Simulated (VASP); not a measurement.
# GaBi in VASP: single point with r2SCAN

Aim: the single point of GaBi with r2SCAN.

All numbers are computed with VASP 6.6.1; they aren't measurements. Logs are shortened: lines on timing, memory, paths and dates and some standing lists are left out, and cuts for length are marked.

## 1. The cell of the first run

The cell holds a slab with vacuum, 2 atoms: a = 4.460 Å, b = 4.460 Å, c = 24.600 Å, α = 90.00°, β = 90.00°, γ = 120.00°.

## 2. Single point, r2SCAN

Contents of POSCAR:

```
GaBi
1.0
    4.4597048186      0.0000000000      0.0000000000
   -2.2298524093      3.8622176663      0.0000000000
    0.0000000000      0.0000000000     24.6000000000
Ga Bi
1 1
Direct
    0.3333333333      0.6666666667      0.3177486871
    0.6666666667      0.3333333333      0.3489179795
```

Contents of INCAR.step1:

```
ALGO = Normal
DIPOL = 0.5 0.5 0.333
EDIFF = 1E-5
ENCUT = 440
GGA = PE
GGA_COMPAT = F
IDIPOL = 3
ISMEAR = 0
LASPH = T
LCHARG = F
LDIPOL = T
LREAL = F
LWAVE = T
NBANDS = 21
NELM = 120
NELMDL = -8
PREC = Accurate
SIGMA = 0.01
```

Contents of INCAR.step2:

```
ALGO = Normal
DIPOL = 0.5 0.5 0.333
EDIFF = 1E-6
ENCUT = 440
GGA_COMPAT = F
IDIPOL = 3
ISIF = 2
ISMEAR = 0
ISTART = 1
LASPH = T
LCHARG = F
LDIPOL = T
LMIXTAU = T
LREAL = F
LWAVE = F
METAGGA = R2SCAN
NBANDS = 21
NELM = 120
PREC = Accurate
SIGMA = 0.01
```

Contents of KPOINTS:

```
k-points
0
Gamma
  6 6 1
```

Potentials or basis: VASP PAW PBE potentials, release 64 (Ga_d, Bi_d).

The run is started by

```sh
> cat potpaw_PBE.64/Ga_d/POTCAR potpaw_PBE.64/Bi_d/POTCAR > POTCAR
> cp INCAR.step1 INCAR
> mpirun -np 1 vasp_std > vasp.out
> cp INCAR.step2 INCAR
> mpirun -np 1 vasp_std > vasp.out
```

OUTCAR:

```text
EDIFF = 1E-6
   ENCUT = 440
   ISIF = 2
   ISMEAR = 0
   ISTART = 1
   LASPH = T
   LREAL = F
   METAGGA = R2SCAN
   NELM = 120
   PREC = Accurate

 ion  position               nearest neighbor table
   1  0.333  0.667  0.318-   2 2.69   2 2.69   2 2.69
   2  0.667  0.333  0.349-   1 2.69   1 2.69   1 2.69

  LATTYP: Found a hexagonal cell.
 ALAT       =     4.4597048186
 C/A-ratio  =     5.5160601431

  Lattice vectors:

 A1 = (   4.4597048186,   0.0000000000,   0.0000000000)
 A2 = (  -2.2298524093,   3.8622176663,   0.0000000000)
 A3 = (   0.0000000000,   0.0000000000,  24.6000000000)

Analysis of symmetry for initial positions (statically):
=====================================================================
 Subroutine PRICEL returns:
 Original cell was already a primitive cell.

 Routine SETGRP: Setting up the symmetry group for a
 hexagonal supercell.

 Subroutine GETGRP returns: Found  6 space group operations
 (whereof  6 operations were pure point group operations)
 out of a pool of 24 trial point group operations.

The static configuration has the point symmetry C_3v.

Analysis of symmetry for dynamics (positions and initial velocities):
=====================================================================
 Subroutine PRICEL returns:
 Original cell was already a primitive cell.

 Routine SETGRP: Setting up the symmetry group for a
 hexagonal supercell.

 Subroutine GETGRP returns: Found  6 space group operations
 (whereof  6 operations were pure point group operations)
 out of a pool of 24 trial point group operations.

The dynamic configuration has the point symmetry C_3v.

 Subroutine INISYM returns: Found  6 space group operations
 (whereof  6 operations are pure point group operations),
 and found     1 'primitive' translations

----------------------------------------------------------------------------------------

                                     Primitive cell

  volume of cell :     423.7190

  direct lattice vectors                    reciprocal lattice vectors
     4.459704819  0.000000000  0.000000000     0.224230087  0.129459301  0.000000000
    -2.229852409  3.862217666  0.000000000     0.000000000  0.258918602  0.000000000
     0.000000000  0.000000000 24.600000000     0.000000000  0.000000000  0.040650407

  length of vectors
     4.459704819  4.459704819 24.600000000     0.258918602  0.258918602  0.040650407

  position of ions in fractional coordinates (direct lattice)
     0.333333333  0.666666667  0.317748687
     0.666666667  0.333333333  0.348917980

  ion indices of the primitive-cell ions
   primitive index   ion index
                 1           1
                 2           2

----------------------------------------------------------------------------------------

 KPOINTS: k-points

Automatic generation of k-mesh.
 Grid dimensions read from file:
 generate k-points for:    6    6    1

 Generating k-lattice:

  Cartesian coordinates                     Fractional coordinates (reciprocal lattice)
     0.037371681  0.021576550  0.000000000     0.166666667  0.000000000  0.000000000
     0.000000000  0.043153100  0.000000000     0.000000000  0.166666667  0.000000000
     0.000000000  0.000000000  0.040650407     0.000000000  0.000000000  1.000000000

  Length of vectors
     0.043153100  0.043153100  0.040650407

  Shift w.r.t. Gamma in fractional coordinates (k-lattice)
     0.000000000  0.000000000  0.000000000

 Subroutine IBZKPT returns following result:
 ===========================================

 Found      7 irreducible k-points:

 Following reciprocal coordinates:
            Coordinates               Weight
  0.000000  0.000000  0.000000      1.000000
  0.166667  0.000000  0.000000      6.000000
  0.333333  0.000000  0.000000      6.000000
  0.500000 -0.000000  0.000000      3.000000
  0.166667  0.166667  0.000000      6.000000
  0.333333  0.166667  0.000000     12.000000
  0.333333  0.333333  0.000000      2.000000
   k-points           NKPTS =      7   k-points in BZ     NKDIM =      7   number of bands    NBANDS=     21
   number of dos      NEDOS =    301   number of ions     NIONS =      2
   total plane-waves  NPLWV = 172032
   dimension x,y,z NGX =    32 NGY =   32 NGZ =  168
   dimension x,y,z NGXF=    64 NGYF=   64 NGZF=  336
   ions per type =               1   1
   NGX,Y,Z   is equivalent  to a cutoff of  11.93, 11.93, 11.35 a.u.
   NGXF,Y,Z  is equivalent  to a cutoff of  23.86, 23.86, 22.71 a.u.
 SYSTEM =  unknown system
   PREC   = accura    normal or accurate (medium, high low for compatibility)
   ISTART =      1    job   : 0-new  1-cont  2-samecut
   ICHARG =      0    charge: 1-file 2-atom 10-const
   ISPIN  =      1    spin polarized calculation?
   LNONCOLLINEAR =      F non collinear calculations
   LSORBIT =      F    spin-orbit coupling
   LASPH  =      T    aspherical Exc in radial PAW
   ENCUT  =  440.0 eV  32.34 Ry    5.69 a.u.   7.63  7.63 42.07*2*pi/ulx,y,z
   NELM   =    120;   NELMIN=  2; NELMDL=  0     # of ELM steps
   EDIFF  = 0.1E-05   stopping-criterion for ELM
   LREAL  =      F    real-space projection
   EDIFFG = 0.1E-04   stopping-criterion for IOM
   NSW    =      0    number of steps for IOM
   IBRION =     -1    ionic relax: 0-MD 1-quasi-New 2-CG
   NFREE  =      0    steps in history (QN), initial steepest desc. (CG)
   ISIF   =      2    stress and relaxation
   ISYM   =      2    0-nonsym 1-usesym 2-fastsym
   POTIM  = 0.5000    time-step for ionic-motion
   TEBEG  =    0.0;   TEEND  =   0.0 temperature during run
   PSTRESS=    0.0 pullay stress
   NELECT =      28.0000    total number of electrons
   NUPDOWN=      -1.0000    fix difference up-down
   EMIN   =  10.00;   EMAX   =-10.00  energy-range for DOS
   EFERMI =   0.00;   METHOD = LEGACY
   ISMEAR =     0;   SIGMA  =   0.01  broadening in eV -4-tet -1-fermi 0-gaus
   EFERMI_NEDOS =   21; number of points for ismear=-14 and -15
   IALGO  =     38    algorithm
   IMIX   =      4    mixing-type and parameters
     AMIX     =   0.40;   BMIX     =  1.00
     AMIX_MAG =   1.60;   BMIX_MAG =  1.00
  volume/ion in A,a.u.               =     211.86      1429.70
  Fermi-wavevector in a.u.,A,eV,Ry     =   0.661863  1.250740  5.960206  0.438063
  Thomas-Fermi vector in A             =   1.734754
   LORBIT       =      0    0 simple, 1 ext, 2 COOP (PROOUT), +10 PAW based schemes
   METAGGA = R2SCAN    functional components
   LHFCALC =     F    Hartree Fock is set to
   AEXX    =    0.0000 exact exchange contribution
   IVDW    =     0    specifies the selected vdW correction
   LEPSILON=     F    determine dielectric tensor
   LRPA    =     F    only Hartree local field effects (RPA)
 non-spin polarized calculation
 Gauss-broadening in eV      SIGMA  =   0.01
  energy-cutoff  :      440.00
  volume of cell :      423.72
 maximum number of plane-waves:      8947
 NGX is ok and might be reduce to    32
   NGX = 15   NGY = 15   NGZ = 85

 number of electron      27.9999996 magnetization

 dipolmoment           0.000000      0.000000      0.022344 electrons x Angstroem

 Free energy of the ion-electron system (eV)
  ---------------------------------------------------
  ext. energy  EPLUGINS =         0.00000000
  ---------------------------------------------------
  free energy    TOTEN  =       -69.17625146 eV

  energy without entropy =      -69.17625146  energy(sigma->0) =      -69.17625146

 E-fermi :  -3.2731     XC(G=0):  -1.8426

 val. band max:       -3.3857679707   @ k =   0.0000   0.0000   0.0000
 cond. band min:      -2.9588804663   @ k =   0.0000   0.0000   0.0000
 fundamental gap:      0.4268875044
 Fermi energy:        -3.2730722003

 k-point     1 :       0.0000    0.0000    0.0000
  band No.  band energies     occupation
      1     -26.0183      2.00000
      2     -26.0183      2.00000
      3     -25.9713      2.00000
      4     -25.9524      2.00000
      5     -25.9524      2.00000
      6     -18.6223      2.00000
[... 13 lines left out ...]
     20       1.4348      0.00000
     21       1.9705      0.00000

 k-point     2 :       0.1667    0.0000    0.0000
  band No.  band energies     occupation
      1     -26.0195      2.00000
      2     -26.0152      2.00000
      3     -25.9689      2.00000
      4     -25.9535      2.00000
      5     -25.9520      2.00000
      6     -18.6176      2.00000
[... 13 lines left out ...]
     20       1.8810      0.00000
     21       2.1299      0.00000

 k-point     3 :       0.3333    0.0000    0.0000
  band No.  band energies     occupation
      1     -26.0222      2.00000
      2     -26.0090      2.00000
      3     -25.9642      2.00000
      4     -25.9554      2.00000
      5     -25.9510      2.00000
      6     -18.6072      2.00000
[... 13 lines left out ...]
     20       3.2131      0.00000
     21       3.3143      0.00000

 k-point     4 :       0.5000   -0.0000    0.0000
  band No.  band energies     occupation
      1     -26.0236      2.00000
      2     -26.0061      2.00000
      3     -25.9620      2.00000
      4     -25.9561      2.00000
      5     -25.9504      2.00000
      6     -18.6007      2.00000
[... 13 lines left out ...]
     20       3.6687      0.00000
     21       3.8622      0.00000

 k-point     5 :       0.1667    0.1667    0.0000
  band No.  band energies     occupation
      1     -26.0202      2.00000
      2     -26.0118      2.00000
      3     -25.9654      2.00000
      4     -25.9547      2.00000
      5     -25.9516      2.00000
      6     -18.6098      2.00000
[... 13 lines left out ...]
     20       2.3727      0.00000
     21       2.7861      0.00000

 k-point     6 :       0.3333    0.1667    0.0000
  band No.  band energies     occupation
      1     -26.0205      2.00000
      2     -26.0089      2.00000
      3     -25.9621      2.00000
      4     -25.9554      2.00000
      5     -25.9514      2.00000
      6     -18.5997      2.00000
[... 13 lines left out ...]
     20       3.4401      0.00000
     21       3.6418      0.00000

 k-point     7 :       0.3333    0.3333    0.0000
  band No.  band energies     occupation
      1     -26.0161      2.00000
      2     -26.0120      2.00000
      3     -25.9611      2.00000
      4     -25.9539      2.00000
      5     -25.9533      2.00000
      6     -18.5918      2.00000
[... 13 lines left out ...]
     20       3.6849      0.00000
     21       3.8301      0.00000

------------------------ aborting loop because EDIFF is reached ----------------------------------------

 vacuum level on the upper side and lower side of the slab       (xc-potential included)         0.121        -0.107

  FORCE on cell =-STRESS in cart. coord.  units (eV):
  Direction    XX          YY          ZZ          XY          YZ          ZX
  --------------------------------------------------------------------------------------
  -------------------------------------------------------------------------------------
  Total       -0.0394068     -0.0394068     -0.0226963      0.0000000      0.0000000      0.0000000
  in kB       -0.1490060     -0.1490060     -0.0858199      0.0000000      0.0000000      0.0000000
  external PRESSURE =      -0.1279440 kB  Pullay stress =       0.0000000 kB

 VOLUME and BASIS-vectors are now :
 -----------------------------------------------------------------------------
  energy-cutoff  :      440.00
  volume of cell :      423.72
      direct lattice vectors                 reciprocal lattice vectors
     4.459704819  0.000000000  0.000000000     0.224230087  0.129459301  0.000000000
    -2.229852409  3.862217666  0.000000000     0.000000000  0.258918602  0.000000000
     0.000000000  0.000000000 24.600000000     0.000000000  0.000000000  0.040650407

 POSITION                                       TOTAL-FORCE (eV/Angst)
 -----------------------------------------------------------------------------------
     -0.00000      2.57481      7.81662        -0.000000      0.000000     -0.012290
      2.22985      1.28741      8.58338         0.000000     -0.000000      0.012290
 -----------------------------------------------------------------------------------
    total drift:                                0.000003     -0.000003     -0.010165

  FREE ENERGIE OF THE ION-ELECTRON SYSTEM (eV)
  ---------------------------------------------------
  free  energy   TOTEN  =       -69.1762514566 eV

  energy  without entropy=      -69.1762514566  energy(sigma->0) =      -69.17625146

 vacuum level on the upper side and lower side of the slab         1.420         1.187
```

Wall time 3.7 min (1 thread of Intel Xeon 8481C, shared host); peak memory 0.47 GiB.

What came out:

* Free energy: -69.1763 eV
* Largest force: 0.012 eV/Å
* Band gap on the k mesh: 0.43 eV

Forces in eV/Å, atoms in the order of the input:
```
Ga   0.000  0.000 -0.012
Bi   0.000  0.000  0.012
```

Caveat: the PAW data sets were made with another functional, which shifts forces and pressure a little; spin-orbit coupling is left out, which moves the levels of the heavy elements.
